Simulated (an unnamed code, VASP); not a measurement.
**KAgF2 in VASP and in the unnamed code**

```
K Ag F
1.0
     1.82561    1.05402    5.73175
    -1.82561    1.05402    5.73175
     0.00000   -2.10803    5.73175
K Ag F
1 1 2
Direct
  0.00000 0.00000 0.00000
  0.50000 0.50000 0.50000
  0.24382 0.24382 0.24382
  0.75618 0.75618 0.75618
```

Alike in both runs: task single point; functional PBE; k mesh 6 × 6 × 6; no spin polarisation.

|  | VASP | unnamed code |
| --- | --- | --- |
| version | VASP 6.6.1 | unnamed code |
| potentials or method | VASP PAW PBE potentials, release 64 (K_sv, Ag, F) | plane waves, PAW |
| plane-wave cutoff (eV) | 520 | 420 |
| occupations | gaussian, width 0.01 eV | fixed |
| valence electrons in the cell | 34 | 42 |

```tsv
	VASP	unnamed code	unnamed code less VASP
gap on the k mesh at the Fermi level (eV)	1.75	1.77	+0.020
pressure (GPa)	3.1	3.2	+0.07
traceless stress, the component that is largest in VASP (GPa)	-0.13	-0.15	-0.022
rms of the force components (eV/Å)	0.024	0.034	+0.0100
```

Atom by atom the forces differ by 0.010 eV/Å (rms over components). VASP's potentials hold 34 valence electrons a cell and the unnamed code's 42, so a difference there can come from the potentials and not from the codes.

Time and hardware:

- unnamed code: 1.6 s of wall time on 4 threads (processor not recorded), started by `dft run input.yaml --threads 4 --pin off --max-ram 3686MiB --backend cpu --events-out ev --progress --plain --runs-dir out`.

Each time is that of a single run on a shared host, so it is rough. A run may also have computed things that aren't shown. The unnamed code was a development build.
